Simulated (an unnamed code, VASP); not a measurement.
## Two plane-wave programs on SnO2

```xyz
6
Lattice="4.7529 0.0000 0.0000 0.0000 4.7529 0.0000 0.0000 0.0000 3.3408" Properties=species:S:1:pos:R:3 pbc="T T T"
Sn    2.3764    2.3764    1.6704
Sn    0.0000    0.0000    0.0000
O     1.6311    1.6314    0.0000
O     4.0076    0.7450    1.6704
O     0.7453    4.0079    1.6704
O     3.1217    3.1215    0.0000
```

Alike in both runs: task single point; functional PBE; k mesh 6 × 6 × 8; occupations gaussian, width 0.05 eV; no spin polarisation.

|  | VASP | unnamed code |
| --- | --- | --- |
| version | VASP 6.6.1 | unnamed code |
| potentials or method | VASP PAW PBE potentials, release 64 (Sn_d, O) | scalar-relativistic, plane waves, PAW |
| plane-wave cutoff (eV) | 520 | 520 |
| valence electrons in the cell | 52 | 52 |

|  | VASP | unnamed code | unnamed code less VASP |
| --- | --- | --- | --- |
| gap on the k mesh at the Fermi level (eV) | 0.53 | 0.54 | +0.006 |
| least direct gap on the mesh (eV) | 0.71 | 0.72 | +0.011 |
| pressure (GPa) | 17.4 | 16.7 | -0.72 |
| traceless stress, the component that is largest in VASP (GPa) | 2.17 | 1.29 | -0.889 |
| rms of the force components (eV/Å) | 3.166 | 3.134 | -0.0324 |

Atom by atom the forces differ by 0.032 eV/Å (rms over components). The functional is the same, so the differences come from potentials, cutoffs and numerics.

Time and hardware:

|  | VASP | unnamed code |
| --- | --- | --- |
| wall time | not given | 2.7 s |
| run on | 1 core | 2 threads |
| processor | Intel Xeon Platinum 8259CL (Skylake/Cascade Lake) | AMD EPYC 9R45 (Zen 5) |
| launch command | `mpirun -np 1 vasp_std > vasp.out` | `dft run input.yaml --threads 2 --pin off --max-ram 4096MiB --backend cpu --events-out ev --progress --plain --runs-dir out` |

Each run was timed once on a shared host, so it is rough. A time includes anything else that the run computed. The unnamed code was a development build.
